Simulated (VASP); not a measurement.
# In2GaAs3 (I-4m2) in VASP: single point with r2SCAN

Aim: the single point of In2GaAs3 with r2SCAN.

Everything below comes from runs of VASP 6.6.1. Logs are shortened: lines on timing, memory, paths and dates and some standing lists are left out, and cuts for length are marked.

## 1. The cell of the first run

It takes space group I-4m2 (No. 119, tetragonal). Conventional cell: a = 4.207 Å, b = 4.207 Å, c = 17.975 Å, α = 90.00°, β = 90.00°, γ = 90.00°. Ga (site symmetry -4m2) has 4 As at 2.50 Å within 3.3 Å. Within 3.3 Å of As (site symmetry 2mm) lie 2 Ga at 2.50 Å and 2 In at 2.63 Å. Within 3.5 Å of As (site symmetry -4m2) lie 4 In at 2.62 Å. Within 3.5 Å of In (site symmetry 2mm) lie 4 As at 2.62 to 2.63 Å.

## 2. Single point, r2SCAN

Input file POSCAR:

```
In2GaAs3
1.0
   -2.1035502499      2.1035502499      8.9873578732
    2.1035502499     -2.1035502499      8.9873578732
    2.1035502499      2.1035502499     -8.9873578732
Ga As In
1 3 2
Direct
    0.0000000000      0.0000000000      0.0000000000
    0.4250805558      0.9250805558      0.5000000000
    0.7500000000      0.2500000000      0.5000000000
    0.0749194442      0.5749194442      0.5000000000
    0.3372242756      0.3372242756      0.0000000000
    0.6627757244      0.6627757244      0.0000000000
```

Input file INCAR.step1:

```
PREC = Accurate
ENCUT = 520
ISMEAR = -1
SIGMA = 0.02
LREAL = False
LASPH = True
NELM = 100
NBANDS = 36
GGA = PE
ALGO = Normal
EDIFF = 1E-4
LWAVE = True
LCHARG = False
```

Input file INCAR.step2:

```
PREC = Accurate
ENCUT = 520
EDIFF = 1E-6
ISMEAR = -1
SIGMA = 0.02
LREAL = False
LASPH = True
NELM = 100
ALGO = Normal
ISIF = 2
LWAVE = False
LCHARG = True
METAGGA = R2SCAN
LMIXTAU = True
LELF = True
LVHAR = True
NBANDS = 36
ISTART = 1
```

Input file KPOINTS:

```
Automatic mesh
0
Gamma
  8 8 8
```

Potentials or basis: VASP PAW PBE potentials, release 64 (Ga_d, As, In_d).

Launch:

```
> cat potpaw_PBE.64/Ga_d/POTCAR potpaw_PBE.64/As/POTCAR potpaw_PBE.64/In_d/POTCAR > POTCAR
> cp INCAR.step1 INCAR
> mpirun -np 1 vasp_std > vasp.out
> cp INCAR.step2 INCAR
> mpirun -np 1 vasp_std > vasp.out
```

OUTCAR:

```text
PREC = Accurate
   ENCUT = 520
   EDIFF = 1E-6
   ISMEAR = -1
   LREAL = False
   LASPH = True
   NELM = 100
   ISIF = 2
   METAGGA = R2SCAN
   ISTART = 1

 ion  position               nearest neighbor table
   1  0.000  0.000  0.000-   4 2.50   2 2.50   4 2.50   2 2.50
   2  0.425  0.925  0.500-   1 2.50   1 2.50   5 2.63   5 2.63
   3  0.750  0.250  0.500-   6 2.62   5 2.62   5 2.62   6 2.62
   4  0.075  0.575  0.500-   1 2.50   1 2.50   6 2.63   6 2.63
   5  0.337  0.337  0.000-   3 2.62   3 2.62   2 2.63   2 2.63
   6  0.663  0.663  0.000-   3 2.62   3 2.62   4 2.63   4 2.63

  LATTYP: Found a body centered tetragonal cell.
 ALAT       =     4.2071004998
 C/A-ratio  =     4.2724712061

  Lattice vectors:

 A1 = (  -2.1035502499,   2.1035502499,   8.9873578732)
 A2 = (   2.1035502499,  -2.1035502499,   8.9873578732)
 A3 = (   2.1035502499,   2.1035502499,  -8.9873578732)

Analysis of symmetry for initial positions (statically):
=====================================================================
 Subroutine PRICEL returns:
 Original cell was already a primitive cell.

 Routine SETGRP: Setting up the symmetry group for a
 body centered tetragonal supercell.

 Subroutine GETGRP returns: Found  8 space group operations
 (whereof  8 operations were pure point group operations)
 out of a pool of 16 trial point group operations.

The static configuration has the point symmetry D_2d.

Analysis of symmetry for dynamics (positions and initial velocities):
=====================================================================
 Subroutine PRICEL returns:
 Original cell was already a primitive cell.

 Routine SETGRP: Setting up the symmetry group for a
 body centered tetragonal supercell.

 Subroutine GETGRP returns: Found  8 space group operations
 (whereof  8 operations were pure point group operations)
 out of a pool of 16 trial point group operations.

The dynamic configuration has the point symmetry D_2d.

 Subroutine INISYM returns: Found  8 space group operations
 (whereof  8 operations are pure point group operations),
 and found     1 'primitive' translations

----------------------------------------------------------------------------------------

                                     Primitive cell

  volume of cell :     159.0735

  direct lattice vectors                    reciprocal lattice vectors
    -2.103550250  2.103550250  8.987357873     0.000000000  0.237693395  0.055633703
     2.103550250 -2.103550250  8.987357873     0.237693395  0.000000000  0.055633703
     2.103550250  2.103550250 -8.987357873     0.237693395  0.237693395  0.000000000

  length of vectors
     9.466913375  9.466913375  9.466913375     0.244117306  0.244117306  0.336149223

  position of ions in fractional coordinates (direct lattice)
     0.000000000  0.000000000  0.000000000
     0.425080556  0.925080556  0.500000000
     0.750000000  0.250000000  0.500000000
     0.074919444  0.574919444  0.500000000
     0.337224276  0.337224276  0.000000000
     0.662775724  0.662775724  0.000000000

  ion indices of the primitive-cell ions
   primitive index   ion index
                 1           1
                 2           2
                 3           3
                 4           4
                 5           5
                 6           6

----------------------------------------------------------------------------------------

 KPOINTS: Automatic mesh

Automatic generation of k-mesh.
 Grid dimensions read from file:
 generate k-points for:    8    8    8

 Generating k-lattice:

  Cartesian coordinates                     Fractional coordinates (reciprocal lattice)
     0.000000000  0.029711674  0.006954213     0.125000000 -0.000000000  0.000000000
     0.029711674  0.000000000  0.006954213    -0.000000000  0.125000000  0.000000000
     0.029711674  0.029711674  0.000000000     0.000000000  0.000000000  0.125000000

  Length of vectors
     0.030514663  0.030514663  0.042018653

  Shift w.r.t. Gamma in fractional coordinates (k-lattice)
     0.000000000  0.000000000  0.000000000

 Subroutine IBZKPT returns following result:
 ===========================================

 Found     59 irreducible k-points:

 Following reciprocal coordinates:
            Coordinates               Weight
  0.000000  0.000000  0.000000      1.000000
  0.125000  0.000000  0.000000      8.000000
  0.250000  0.000000  0.000000      8.000000
  0.375000  0.000000  0.000000      8.000000
  0.500000  0.000000  0.000000      4.000000
  0.125000  0.125000  0.000000      8.000000
[... 16 lines left out ...]
  0.250000  0.125000  0.125000     16.000000
  0.375000  0.125000  0.125000      8.000000
 [... further k-points ...]
   k-points           NKPTS =     59   k-points in BZ     NKDIM =     59   number of bands    NBANDS=     36
   number of dos      NEDOS =    301   number of ions     NIONS =      6
   total plane-waves  NPLWV = 343000
   dimension x,y,z NGX =    70 NGY =   70 NGZ =   70
   dimension x,y,z NGXF=   140 NGYF=  140 NGZF=  140
   ions per type =               1   3   2
   NGX,Y,Z   is equivalent  to a cutoff of  12.29, 12.29, 12.29 a.u.
   NGXF,Y,Z  is equivalent  to a cutoff of  24.59, 24.59, 24.59 a.u.
 SYSTEM =  unknown system
   PREC   = accura    normal or accurate (medium, high low for compatibility)
   ISTART =      1    job   : 0-new  1-cont  2-samecut
   ICHARG =      0    charge: 1-file 2-atom 10-const
   ISPIN  =      1    spin polarized calculation?
   LNONCOLLINEAR =      F non collinear calculations
   LSORBIT =      F    spin-orbit coupling
   LASPH  =      T    aspherical Exc in radial PAW
   ENCUT  =  520.0 eV  38.22 Ry    6.18 a.u.  17.60 17.60 17.60*2*pi/ulx,y,z
   NELM   =    100;   NELMIN=  2; NELMDL=  0     # of ELM steps
   EDIFF  = 0.1E-05   stopping-criterion for ELM
   LREAL  =      F    real-space projection
   EDIFFG = 0.1E-04   stopping-criterion for IOM
   NSW    =      0    number of steps for IOM
   IBRION =     -1    ionic relax: 0-MD 1-quasi-New 2-CG
   NFREE  =      0    steps in history (QN), initial steepest desc. (CG)
   ISIF   =      2    stress and relaxation
   ISYM   =      2    0-nonsym 1-usesym 2-fastsym
   POTIM  = 0.5000    time-step for ionic-motion
   TEBEG  =    0.0;   TEEND  =   0.0 temperature during run
   PSTRESS=    0.0 pullay stress
   NELECT =      54.0000    total number of electrons
   NUPDOWN=      -1.0000    fix difference up-down
   EMIN   =  10.00;   EMAX   =-10.00  energy-range for DOS
   EFERMI =   0.00;   METHOD = LEGACY
   ISMEAR =    -1;   SIGMA  =   0.02  broadening in eV -4-tet -1-fermi 0-gaus
   EFERMI_NEDOS =   21; number of points for ismear=-14 and -15
   IALGO  =     38    algorithm
   IMIX   =      4    mixing-type and parameters
     AMIX     =   0.40;   BMIX     =  1.00
     AMIX_MAG =   1.60;   BMIX_MAG =  1.00
  volume/ion in A,a.u.               =      26.51       178.91
  Fermi-wavevector in a.u.,A,eV,Ry     =   1.142019  2.158104 17.744831  1.304208
  Thomas-Fermi vector in A             =   2.278718
   LORBIT       =      0    0 simple, 1 ext, 2 COOP (PROOUT), +10 PAW based schemes
   METAGGA = R2SCAN    functional components
   LHFCALC =     F    Hartree Fock is set to
   AEXX    =    0.0000 exact exchange contribution
   IVDW    =     0    specifies the selected vdW correction
   LEPSILON=     F    determine dielectric tensor
   LRPA    =     F    only Hartree local field effects (RPA)
 non-spin polarized calculation
  energy-cutoff  :      520.00
  volume of cell :      159.07
 maximum number of plane-waves:      4301
   NGX = 35   NGY = 35   NGZ = 35

 number of electron      54.0000012 magnetization

 Free energy of the ion-electron system (eV)
  ---------------------------------------------------
  ext. energy  EPLUGINS =         0.00000000
  ---------------------------------------------------
  free energy    TOTEN  =      -103.05034067 eV

  energy without entropy =     -103.05032828  energy(sigma->0) =     -103.05033447

 E-fermi :   4.0441     XC(G=0):  -9.7403

 val. band max:        3.9407524517   @ k =   0.0000   0.0000   0.0000
 cond. band min:       4.1303179889   @ k =   0.0000   0.0000   0.0000
 fundamental gap:      0.1895655372
 Fermi energy:         4.0440570949

 k-point     1 :       0.0000    0.0000    0.0000
  band No.  band energies     occupation
      1     -11.3998      2.00000
      2     -11.3353      2.00000
      3     -11.3353      2.00000
      4     -11.2994      2.00000
      5     -11.2587      2.00000
      6     -11.0612      2.00000
[... 28 lines left out ...]
     35       8.1389      0.00000
     36      11.6719      0.00000

 k-point     2 :       0.1250    0.0000    0.0000
  band No.  band energies     occupation
      1     -11.3976      2.00000
      2     -11.3402      2.00000
      3     -11.3351      2.00000
      4     -11.2977      2.00000
      5     -11.2598      2.00000
      6     -11.0555      2.00000
[... 28 lines left out ...]
     35       8.5720      0.00000
     36      10.3833      0.00000

 k-point     3 :       0.2500    0.0000    0.0000
  band No.  band energies     occupation
      1     -11.3929      2.00000
      2     -11.3514      2.00000
      3     -11.3345      2.00000
      4     -11.2940      2.00000
      5     -11.2623      2.00000
      6     -11.0451      2.00000
[... 28 lines left out ...]
     35       9.2990      0.00000
     36       9.9957      0.00000
[... 742 lines left out ...]
 k-point    23 :       0.2500    0.1250    0.1250
  band No.  band energies     occupation
      1     -11.3897      2.00000
      2     -11.3756      2.00000
      3     -11.3224      2.00000
      4     -11.2888      2.00000
      5     -11.2689      2.00000
      6     -11.0625      2.00000
[... 28 lines left out ...]
     35      10.2493      0.00000
     36      10.5253      0.00000

 k-point    24 :       0.3750    0.1250    0.1250
  band No.  band energies     occupation
      1     -11.3899      2.00000
      2     -11.3791      2.00000
      3     -11.3205      2.00000
      4     -11.2875      2.00000
      5     -11.2700      2.00000
      6     -11.0684      2.00000
[... 28 lines left out ...]
     35      10.2823      0.00000
     36      10.6210      0.00000

 [... further k-points ...]

------------------------ aborting loop because EDIFF is reached ----------------------------------------

  FORCE on cell =-STRESS in cart. coord.  units (eV):
  Direction    XX          YY          ZZ          XY          YZ          ZX
  --------------------------------------------------------------------------------------
  -------------------------------------------------------------------------------------
  Total        0.0179013      0.0179013      0.0100300      0.0000000      0.0000000      0.0000000
  in kB        0.1803005      0.1803005      0.1010213      0.0000000      0.0000000      0.0000000
  external PRESSURE =       0.1538741 kB  Pullay stress =       0.0000000 kB

 VOLUME and BASIS-vectors are now :
 -----------------------------------------------------------------------------
  energy-cutoff  :      520.00
  volume of cell :      159.07
      direct lattice vectors                 reciprocal lattice vectors
    -2.103550250  2.103550250  8.987357873     0.000000000  0.237693395  0.055633703
     2.103550250 -2.103550250  8.987357873     0.237693395  0.000000000  0.055633703
     2.103550250  2.103550250 -8.987357873     0.237693395  0.237693395  0.000000000

 POSITION                                       TOTAL-FORCE (eV/Angst)
 -----------------------------------------------------------------------------------
      0.00000      0.00000      0.00000         0.000000      0.000000     -0.000000
      2.10355     -0.00000      7.64070        -0.000000     -0.000000     -0.004726
     -0.00000      2.10355      4.49368         0.000000      0.000000     -0.000000
      2.10355      0.00000      1.34666        -0.000000     -0.000000      0.004726
      0.00000      0.00000      6.06151         0.000000     -0.000000      0.000740
      0.00000      0.00000     11.91321         0.000000     -0.000000     -0.000740
 -----------------------------------------------------------------------------------
    total drift:                               -0.000003      0.000003     -0.000000

  FREE ENERGIE OF THE ION-ELECTRON SYSTEM (eV)
  ---------------------------------------------------
  free  energy   TOTEN  =      -103.0503406652 eV

  energy  without entropy=     -103.0503282765  energy(sigma->0) =     -103.05033447
```

It took 43 min on 1 thread of Intel Xeon 6975P-C (Granite Rapids), shared host; peak memory 0.95 GiB.

Results:

| Item | Value |
| --- | --- |
| Free energy | -103.0503 eV |
| Pressure | 0.0 GPa |
| Largest force | 0.005 eV/Å |
| Band gap on the k mesh | 0.19 eV, direct |

Forces in eV/Å, atoms in the order of the input:
```
Ga   0.000  0.000  0.000
As   0.000  0.000 -0.005
As   0.000  0.000  0.000
As   0.000  0.000  0.005
In   0.000  0.000  0.001
In   0.000  0.000 -0.001
```

Levels at points of the mesh, in eV from the valence-band top:
```
           k point  band 23  band 24  band 25  band 26  band 27  band 28  band 29  band 30  band 31  band 32
(0.00, 0.00, 0.00)    -1.78    -1.78    -0.13     0.00     0.00     0.19     1.97     1.99     2.70     3.23
(0.50, 0.00, 0.00)    -2.46    -1.55    -1.09    -0.91    -0.85     1.11     2.34     2.86     4.65     4.89
(0.50, 0.50, 0.00)    -3.00    -2.92    -2.91    -2.47    -2.45     1.79     2.16     3.34     3.47     3.67
(0.50, 0.50, 0.50)    -2.55    -1.02    -1.02    -0.71    -0.71     1.72     1.82     2.70     2.83     3.07
```

Caveat: the PAW data sets were made with another functional, which shifts forces and pressure a little; spin-orbit coupling is left out, which moves the levels of the heavy elements.
